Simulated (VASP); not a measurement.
Set up this calculation in VASP 6.6.1, as the native input.

```yaml
Task: single point
Functional: PBEsol
Potentials_or_basis: VASP PAW PBE potentials, release 64 (Fr_sv, F)
Cutoff: 600 eV
k_mesh: 6 × 6 × 6
Occupations: gaussian, width 0.05 eV
Spin: no spin polarisation
Dipole_correction: no
Further_INCAR_settings: ALGO = Normal; EDIFF = 1e-06; NBANDS = 15
```

The structure of FrF lies in POSCAR:

```
FrF
1.0
    3.7461558829      0.0000000000      0.0000000000
    0.0000000000      3.7461558829      0.0000000000
    0.0000000000      0.0000000000      3.7461558829
Fr F
1 1
Direct
    0.0000000000      0.0000000000      0.0000000000
    0.5000000000      0.5000000000      0.5000000000
```

These files were run (other wordings do the same):

INCAR

```
SYSTEM = FrF
ALGO     = Normal         ! electronic algorithm
EDIFF    = 1E-6           ! SCF threshold, eV
ENCUT    = 600            ! plane-wave cutoff, eV
GGA      = PS             ! functional
GGA_COMPAT= .False.      
ISIF     = 2              ! what is computed and relaxed
ISMEAR   = 0              ! smearing method
LASPH    = .True.         ! aspherical terms in the spheres
LCHARG   = .True.         ! write CHGCAR
LELF     = .True.         ! ELF
LREAL    = .False.        ! projectors in reciprocal space
LVHAR    = .True.       
LWAVE    = .False.        ! write WAVECAR
NBANDS   = 15             ! bands
NELM     = 120            ! most SCF steps
PREC     = Accurate       ! precision mode
SIGMA    = 0.05           ! smearing width, eV
```

KPOINTS

```
k-points
0
Gamma
  6 6 6
  0 0 0
```

Potentials or basis: VASP PAW PBE potentials, release 64 (Fr_sv, F).

The run is started by

```bash
$ cat potpaw_PBE.64/Fr_sv/POTCAR potpaw_PBE.64/F/POTCAR > POTCAR
$ mpirun -np 1 vasp_std > vasp.out
```

It gave:

```yaml
Pressure: -1.2 GPa
Band_gap_on_the_k_mesh: 4.97 eV
```

Caveat: the PAW data sets were made with another functional, which shifts forces and pressure a little; spin-orbit coupling is left out, which moves the levels of the heavy elements.

Run time: 19 s on 1 thread of Intel(R) Xeon(R) Platinum 8488C (Sapphire Rapids) (shared host), peak memory 0.19 GiB.
